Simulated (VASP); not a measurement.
The system is Ho2O.

```
Ho O
1.0
     3.12207   -1.91389    0.00000
     3.12207    1.91389    0.00000
    -0.00307    0.00000    4.40278
Ho O
2 1
Direct
  0.68840 0.68840 0.71220
  0.31160 0.31160 0.28780
  0.00000 0.00000 0.00000
```

The cell was generated, and may not be a known phase.

| Quantity | Value |
| --- | --- |
| Program | VASP 6.6.1 |
| Task | relaxation of cell and atoms |
| Functional | PBE |
| Potentials or basis | VASP PAW PBE potentials, release 64 (Ho_3, O), 4f in core |
| Cutoff | 600 eV |
| k mesh | 6 × 6 × 5 |
| Occupations | gaussian, width 0.2 eV |
| Spin | no spin polarisation |

At the start: pressure 10.5 GPa; volume 17.54 Å³/atom.

Problem. How do energy, volume and symmetry change on relaxing?

Solution. Over 17 steps the energy falls by 921.0 meV/atom and the volume is 19.98 Å³/atom (+13.9 %); space group C2/m (No. 12, to 0.1 Å) before, P-3m1 (No. 164, to 0.1 Å).

Step by step:
```
step  energy change (eV)  largest force (eV/Å)  pressure (GPa)  volume (Å³)
   1              0.0000                4.9359           10.53        52.62
   2             -2.3508                0.3139            0.22        61.46
   3             -2.3833                0.5597           -0.72        62.52
   4             -2.3475                1.1849           -1.96        64.66
   5             -2.3831                0.8070           -1.24        63.29
   6             -2.6646                0.5097           -1.97        62.63
   7             -2.7187                0.3915           -1.82        62.10
   8             -2.7207                0.3757           -1.74        62.00
   9             -2.7412                0.3217            1.34        59.66
  10             -2.7414                0.3274            1.04        59.86
  11             -2.7525                0.0946            0.11        60.09
  12             -2.7526                0.0954            0.04        60.11
  13             -2.7556                0.1015           -0.09        60.19
  14             -2.7581                0.1104           -0.30        60.32
  15             -2.7605                0.0880            0.20        60.02
  16             -2.7613                0.0734            0.58        59.77
  17             -2.7629                0.0515            0.32        59.93
```

Final structure:
```
Ho O
1.0
     3.02866   -1.75548    0.01310
     3.02866    1.75548    0.01310
     0.01011    0.00000    5.63639
Ho O
2 1
Direct
  0.66963 0.66963 0.76334
  0.33037 0.33037 0.23666
  0.00000 0.00000 0.00000
```

Caveat: a cell axis changed by over 15 % at a fixed basis, so the end point is rough; the run has no spin polarisation; the relaxation stopped at a loose force limit of 0.08 eV/Å, so its end isn't a converged minimum.

Time and hardware: the PBE cell relaxation behind this (3 atoms in its input) needed 15 min of wall time on one MPI rank of Intel Xeon Platinum 8259CL (Skylake/Cascade Lake). The command was `mpirun -np 1 vasp_std > vasp.out`. The host was shared with other jobs, which can slow a run.
